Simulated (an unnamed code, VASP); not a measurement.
## MgO: VASP beside the unnamed code

```xyz
2
Lattice="3.2570 0.0000 0.0000 -1.6285 2.8206 0.0000 0.0000 0.0000 28.0000" Properties=species:S:1:pos:R:3 pbc="T T T"
Mg    0.0000    1.8804   14.3570
O     1.6285    0.9402   13.6430
```

Alike in both runs: task single point; functional PBE; dispersion D3(BJ); k mesh 9 × 9 × 1; occupations gaussian, width 0.02 eV; no spin polarisation.

|  | VASP | unnamed code |
| --- | --- | --- |
| version | VASP 6.6.1 | unnamed code |
| potentials or method | VASP PAW PBE potentials, release 64 (Mg, O) | scalar-relativistic, plane waves, PAW |
| plane-wave cutoff (eV) | 520 | 420 |
| valence electrons in the cell | 8 | 16 |

```csv
,VASP,unnamed code,unnamed code less VASP
gap on the k mesh at the Fermi level (eV),1.06,1.08,+0.019
least direct gap on the mesh (eV),1.06,1.08,+0.019
rms of the force components (eV/Å),1.933,1.915,-0.0180
```

Atom by atom the forces differ by 0.018 eV/Å (rms over components). VASP's potentials hold 8 valence electrons a cell and the unnamed code's 16, so a difference there can come from the potentials and not from the codes.

Time and hardware:

|  | VASP | unnamed code |
| --- | --- | --- |
| wall time | not given | 5.7 s |
| run on | 1 core | 1 thread |
| processor | Intel Xeon 8259CL | Arm Neoverse N1 |
| launch command | `mpirun -np 1 vasp_std > vasp.out` | `dft run input.yaml --threads 1 --pin off --max-ram 3072MiB --backend cpu --events-out ev --progress --plain --runs-dir out` |

Each time is that of a single run on a shared host, so it is rough. A time includes anything else that the run computed. The unnamed code was a development build.
